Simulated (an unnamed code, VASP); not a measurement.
# Two plane-wave programs on Nb

POSCAR

```
Nb
1.0
   -3.4950126564      3.4989398900      1.3715102949
    3.4989398900     -3.4950126564      1.3715102949
    1.9124229824      1.9124229824     -1.3643175594
Nb
2
Direct
    0.0001219694      0.9998780306      1.0000000000
    0.7498780306      0.2501219694      0.5000000000
```

The input INCAR.step1:

```
  PREC = Accurate
  ENCUT = 520
  ISMEAR = -1
  SIGMA = 0.1
  LREAL = False
  LASPH = True
  NELM = 60
  NBANDS = 20
  GGA = PE
  ALGO = Normal
  EDIFF = 1E-4
  LWAVE = True
  LCHARG = False
```

Contents of INCAR.step2:

```
  PREC = Accurate
  ENCUT = 520
  EDIFF = 1E-7
  ISMEAR = -1
  SIGMA = 0.1
  LREAL = False
  LASPH = True
  NELM = 60
  ALGO = Normal
  ISIF = 2
  LWAVE = False
  LCHARG = False
  METAGGA = R2SCAN
  LMIXTAU = True
  NBANDS = 20
  ISTART = 1
```

KPOINTS

```
Automatic mesh
0
Gamma
  15 15 13
```

Input for the unnamed code:

```yaml
crystal:
  lattice:
    - [-3.4950126564, 3.49893989, 1.3715102949]
    - [3.49893989, -3.4950126564, 1.3715102949]
    - [1.9124229824, 1.9124229824, -1.3643175594]
  atoms:
    - { symbol: Nb, position: [0.0001219694, 0.9998780306, 1.0] }
    - { symbol: Nb, position: [0.7498780306, 0.2501219694, 0.5] }
hamiltonian:
  xc: r2scan
  pseudopotentials:
    kind: paw
    paw:
      Nb: "pseudopotentials/Nb.paw"
basis:
  ecutwfc: 500
  fft_grid_basis: typed
kpoints:
  mp_grid: { grid: [15, 15, 13], shift: [0, 0, 0] }
magnetization:
  spin_polarized: false
scf:
  occupations: { method: fermi_dirac, width: 0.1 }
  lower_state_search: "off"
output:
  stress: true
  write_density: true
  write_potential: true
  elf: true
  volumetric_format: npy
```

Alike in both runs: task single point; functional r2SCAN; k mesh 15 × 15 × 13; occupations fermi-dirac, width 0.1 eV; no spin polarisation.

```csv
,VASP,unnamed code
version,VASP 6.6.1,unnamed code
potentials or method,"VASP PAW PBE potentials, release 64 (Nb_sv)","plane waves (500 eV) with PAW, scalar-relativistic"
plane-wave cutoff (eV),520,500
valence electrons in the cell,26,26
```

```csv
,VASP,unnamed code,unnamed code less VASP
pressure (GPa),-0.1,0.1,+0.19
"traceless stress, the component that is largest in VASP (GPa)",0.24,0.22,-0.022
```

VASP's potentials were made for PBE, not for r2SCAN.

How long it took:

|  | unnamed code | VASP |
| --- | --- | --- |
| wall time | 95 s | not given |
| run on | 1 thread | 1 core |
| processor | Intel Xeon Platinum 8259CL (Skylake/Cascade Lake) | Intel Xeon 8259CL |
| launch command | `dft run input.yaml --threads 1 --pin off --max-ram 3584MiB --backend cpu --events-out ev --progress --plain --runs-dir out` | `mpirun -np 1 vasp_std > vasp.out` |

Each time is that of a single run on a shared host, so it is rough. A run may also have computed things that aren't shown. The unnamed code was a development build. These times show the scale of the cost.
